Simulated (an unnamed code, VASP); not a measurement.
# Ba2C3 in VASP and in the unnamed code

```
Ba C
1.0
     3.04908    1.76039    6.72715
    -3.04908    1.76039    6.72715
     0.00000   -3.52077    6.72715
Ba C
4 6
Direct
  0.39256 0.39256 0.39256
  0.10744 0.10744 0.10744
  0.60744 0.60744 0.60744
  0.89256 0.89256 0.89256
  0.38956 0.11044 0.25000
  0.25000 0.38956 0.11044
  0.11044 0.25000 0.38956
  0.61044 0.88956 0.75000
  0.75000 0.61044 0.88956
  0.88956 0.75000 0.61044
```

Alike in both runs: functional PBE; k mesh 6 × 6 × 6; occupations gaussian, width 0.1 eV; no spin polarisation.

The unnamed code relaxed the structure, and its values are those at the end. VASP's run is a single point on that final structure, the one shown.

|  | VASP | unnamed code |
| --- | --- | --- |
| version | VASP 6.6.1 | unnamed code |
| potentials or method | VASP PAW PBE potentials, release 64 (Ba_sv, C) | scalar-relativistic, plane waves, PAW |
| plane-wave cutoff (eV) | 520 | 420 |
| valence electrons in the cell | 64 | 64 |

The unnamed code gave:

```
gap on the k mesh at the Fermi level (eV) : none
pressure (GPa)                            : 0.0
rms of the force components (eV/Å)        : 0.001
```

Q: What did VASP give for the same quantities?

A: gap on the k mesh at the Fermi level (eV): none; pressure (GPa): 1.0; rms of the force components (eV/Å): 0.018.

A gap of «none» marks a metal or a gap that the smearing closes.

Neither program's run includes spin-orbit coupling.

Run times:

|  | VASP | unnamed code |
| --- | --- | --- |
| wall time | not given | 123 s |
| run on | 1 core | 1 thread |
| processor | AMD EPYC 9R45 (Zen 5) | Arm Neoverse V1 |
| launch command | `mpirun -np 1 vasp_std > vasp.out` | `dft run input.yaml --threads 1 --pin off --max-ram 2560MiB --backend cpu --events-out ev --progress --plain --runs-dir out` |

Each run was timed once on a host shared with other jobs, which can slow it. The unnamed code's time covers its whole relaxation, of 5 steps. The unnamed code was a development build.
